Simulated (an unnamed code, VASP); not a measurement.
Two plane-wave programs on In

```
In
1.0
    -1.64447    1.64447    2.53399
     1.64447   -1.64447    2.53399
     1.64447    1.64447   -2.53399
In
1
Cartesian
  0.0000 0.0000 0.0000
```

Alike in both runs: functional PBE; k mesh 14 × 14 × 14; occupations gaussian, width 0.1 eV; no spin polarisation.

The unnamed code relaxed the structure, and its values are those at the end. VASP's run is a single point on that final structure, the one shown.

|  | VASP | unnamed code |
| --- | --- | --- |
| version | VASP 6.6.1 | unnamed code |
| potentials or method | VASP PAW PBE potentials, release 64 (In_d), cutoff 500 eV | scalar-relativistic, plane waves, PAW |
| valence electrons in the cell | 13 | 13 |

|  | VASP | unnamed code | unnamed code less VASP |
| --- | --- | --- | --- |
| gap on the k mesh at the Fermi level (eV) | none | none | - |
| pressure (GPa) | 0.0 | 0.0 | +0.04 |

A gap of «none» marks a metal or a gap that the smearing closes.

Run times:

|  | unnamed code | VASP |
| --- | --- | --- |
| wall time | 10 s | not given |
| run on | 2 threads | 1 core |
| processor | Arm Neoverse V2 | Intel Xeon 8259CL |
| launch command | `dft run input.yaml --threads 2 --pin off --max-ram 5120MiB --backend cpu --events-out ev --progress --plain --runs-dir out` | `mpirun -np 1 vasp_std > vasp.out` |

Each time is that of a single run on a shared host, so it is rough. The unnamed code's time covers its whole relaxation, of 6 steps. The unnamed code was a development build. These times show the scale of the cost.
